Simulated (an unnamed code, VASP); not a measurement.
CaO: VASP beside the unnamed code

File POSCAR:

```
CaO
1.0
    0.0000000000      2.3735746124      2.3735746124
    2.3735746124      0.0000000000      2.3735746124
    2.3735746124      2.3735746124      0.0000000000
Ca O
1 1
Direct
    0.0000000000      0.0000000000      0.0000000000
    0.5000000000      0.5000000000      0.5000000000
```

File INCAR.step1:

```
SYSTEM = CaO
PREC = Accurate
ENCUT = 520
EDIFF = 1E-5
ISMEAR = 0
SIGMA = 0.01
LREAL = .False.
LASPH = .True.
NELM = 100
ALGO = Normal
ISIF = 2
LWAVE = .True.
GGA = PE
NBANDS = 15
```

The input INCAR.step2:

```
SYSTEM = CaO
PREC = Accurate
ENCUT = 520
EDIFF = 1E-7
ISMEAR = 0
SIGMA = 0.01
LREAL = .False.
LASPH = .True.
NELM = 100
ALGO = Normal
ISIF = 2
LWAVE = .False.
LCHARG = .True.
GGA = PE
LHFCALC = .True.
HFSCREEN = 0.2079
PRECFOCK = Normal
LELF = .True.
LVHAR = .True.
ISTART = 1
NBANDS = 15
```

The input KPOINTS:

```
Automatic mesh
0
Gamma
  6 6 6
  0 0 0
```

Input for the unnamed code:

```yaml
crystal:
  lattice:
    - [0.0, 2.3735746124, 2.3735746124]
    - [2.3735746124, 0.0, 2.3735746124]
    - [2.3735746124, 2.3735746124, 0.0]
  atoms:
    - { symbol: Ca, position: [0.0, 0.0, 0.0] }
    - { symbol: O, position: [0.5, 0.5, 0.5] }
kpoints:
  mp_grid: { grid: [6, 6, 6] }
  band_path:
    path:
      - [0.0, 0.0, 0.0]
      - [0.5, 0.0, 0.5]
      - [0.625, 0.25, 0.625]
      - [0.375, 0.375, 0.75]
      - [0.5, 0.5, 0.5]
      - [0.5, 0.25, 0.75]
      - [0.0, 0.5, 0.5]
    npoints: 1
hamiltonian:
  xc: hse06
scf:
  occupations: { method: fixed }
  n_extra_bands: 4
output:
  forces: true
  stress: true
  eigenvalues: true
  write_density: true
  write_potential: true
  elf: true
  volumetric_format: npy
```

Change from the starting cell: hydrostatic strain -1.0%.

Alike in both runs: task single point; functional HSE06; k mesh 6 × 6 × 6; no spin polarisation.

|  | VASP | unnamed code |
| --- | --- | --- |
| version | VASP 6.6.1 | unnamed code |
| potentials or method | VASP PAW PBE potentials, release 64 (Ca_sv, O) | plane waves, PAW |
| plane-wave cutoff (eV) | 520 | 420 |
| occupations | gaussian, width 0.01 eV | fixed |
| valence electrons in the cell | 16 | 16 |

The unnamed code gave:

| Item | Value |
| --- | --- |
| gap on the k mesh at the Fermi level (eV) | 5.31 |
| pressure (GPa) | 3.9 |

Q: What did VASP give for the same quantities?

A: gap on the k mesh at the Fermi level (eV): 5.29; pressure (GPa): 4.8.

The unnamed code's warnings: stress exchange threshold loose, stress scf threshold loose.

Run times:

- unnamed code: 17 s of wall time on 1 NVIDIA H100 GPU, with 2 threads of an AMD EPYC 7R13 (Zen 3).

Each time is that of a single run on a shared host, so it is rough. A time includes anything else that the run computed. The unnamed code was a development build.
